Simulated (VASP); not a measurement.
Wanted: the native input for a VASP 6.6.1 run.

```
Task                   : single point
Functional             : PBE
Potentials or basis    : VASP PAW PBE potentials, release 64 (Rb_sv, O)
Cutoff                 : 520 eV
k mesh                 : 6 × 6 × 6
Occupations            : gaussian, width 0.1 eV
Spin                   : no spin polarisation
Dipole correction      : no
Further INCAR settings : ALGO = Normal; EDIFF = 1e-07; NBANDS = 29
```

The structure of Rb4O lies in POSCAR:

```
Rb4O
1.0
   -4.3577181774      4.3577181774      4.3577181774
    4.3577181774     -4.3577181774      4.3577181774
    4.3577181774      4.3577181774     -4.3577181774
Rb O
4 1
Direct
    0.0000000000      0.6615200636      0.0000000000
    0.3384799364      0.3384799364      0.3384799364
    0.0000000000      0.0000000000      0.6615200636
    0.6615200636      0.0000000000      0.0000000000
    0.0000000000      0.0000000000      0.0000000000
```

One way to write it, as run:

INCAR

```
PREC     = Accurate       # precision mode
ENCUT    = 520            # plane-wave cutoff, eV
EDIFF    = 1E-7           # SCF threshold, eV
ISMEAR   = 0              # smearing method
SIGMA    = 0.1            # smearing width, eV
LREAL    = False          # projectors in reciprocal space
LASPH    = True           # aspherical terms in the spheres
NELM     = 100            # most SCF steps
ALGO     = Normal         # electronic algorithm
ISIF     = 2              # what is computed and relaxed
LWAVE    = False          # write WAVECAR
LCHARG   = True           # write CHGCAR
GGA      = PE             # functional
LELF     = True           # ELF
LVHAR    = True         
NBANDS   = 29             # bands
```

KPOINTS

```
Automatic mesh
0
Gamma
  6 6 6
```

Potentials or basis: VASP PAW PBE potentials, release 64 (Rb_sv, O).

Command:

```console
$ cat potpaw_PBE.64/Rb_sv/POTCAR potpaw_PBE.64/O/POTCAR > POTCAR
$ mpirun -np 1 vasp_std > vasp.out
```

It gave:

```json
{
 "Pressure": "0.1 GPa",
 "Largest force": "0.023 eV/Å",
 "Band gap on the k mesh": "zero (bands 21 and 22 overlap by 0.74 eV)"
}
```

Run time: 3.3 min on 1 thread of Intel(R) Xeon(R) Platinum 8488C (Sapphire Rapids), on a shared host, peak memory 0.47 GiB.
